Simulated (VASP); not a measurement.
System: Al16CN16 (a cell with a defect).

```
CELL_PARAMETERS angstrom
6.25951 0.00000 0.00000
-3.12976 5.42090 0.00000
0.00000 0.00000 10.03481
ATOMIC_POSITIONS crystal
Al 0.33483 0.17643 0.25348
Al 0.17647 0.33464 0.50506
Al 0.34398 0.16688 0.75669
Al 0.17572 0.33534 0.00188
Al 0.30874 0.67243 0.26073
Al 0.18055 0.84092 0.50690
Al 0.34133 0.66482 0.75188
Al 0.17945 0.83306 0.00490
Al 0.83856 0.20231 0.26074
Al 0.67019 0.33056 0.50690
Al 0.84604 0.16943 0.75196
Al 0.67808 0.33165 0.00488
Al 0.84355 0.66757 0.26956
Al 0.67634 0.83485 0.50605
Al 0.84867 0.66216 0.74733
Al 0.68439 0.82602 0.97677
N 0.33995 0.17109 0.44312
N 0.16563 0.34544 0.19419
N 0.34280 0.16835 0.94570
N 0.17926 0.33144 0.69195
N 0.34193 0.67062 0.44532
N 0.15270 0.84162 0.19703
N 0.34061 0.66389 0.93809
N 0.18421 0.83663 0.69229
N 0.84056 0.16933 0.44533
N 0.66961 0.35846 0.19692
N 0.84700 0.16998 0.93822
N 0.67417 0.32650 0.69226
N 0.84371 0.66742 0.45492
N 0.57922 0.93200 0.17125
N 0.85324 0.65768 0.93150
N 0.67920 0.83161 0.69457
C 0.69967 0.81075 0.16764
```

Base run:

* Program: VASP 6.6.1
* Functional: PBE
* Potentials or basis: VASP PAW PBE potentials, release 64 (Al, N, C)
* Cutoff: 520 eV
* k mesh: 2 × 2 × 2, shifted
* Occupations: fermi-dirac, width 0.01 eV
* Spin: no spin polarisation

Its results: band gap on the k mesh 0.75 eV; pressure 6.7 GPa; largest force 0.477 eV/Å.

Problem. The run is repeated on the same cell with these changes: functional from PBE to HSE06; k mesh from 2 × 2 × 2, shifted to 1 × 1 × 1, shifted. What comes out?

Solution. Band gap on the k mesh 2.25 eV; pressure 0.7 GPa; largest force 0.476 eV/Å.

Several settings changed at once.

Caveats: the PAW data sets were made with another functional, which shifts forces and pressure a little (at least some runs).

A k mesh can miss the band edges.

Wall times with 33 atoms in the input: PBE single point, 4 min on one MPI rank of Intel Xeon Platinum 8488C (Sapphire Rapids); HSE06 single point, 9.3 min on one MPI rank of Intel Xeon 8259CL. Launch command: `mpirun -np 1 vasp_std > vasp.out`. The times give a sense of scale, and aren't a controlled comparison. The hosts were shared, so the times are rough.
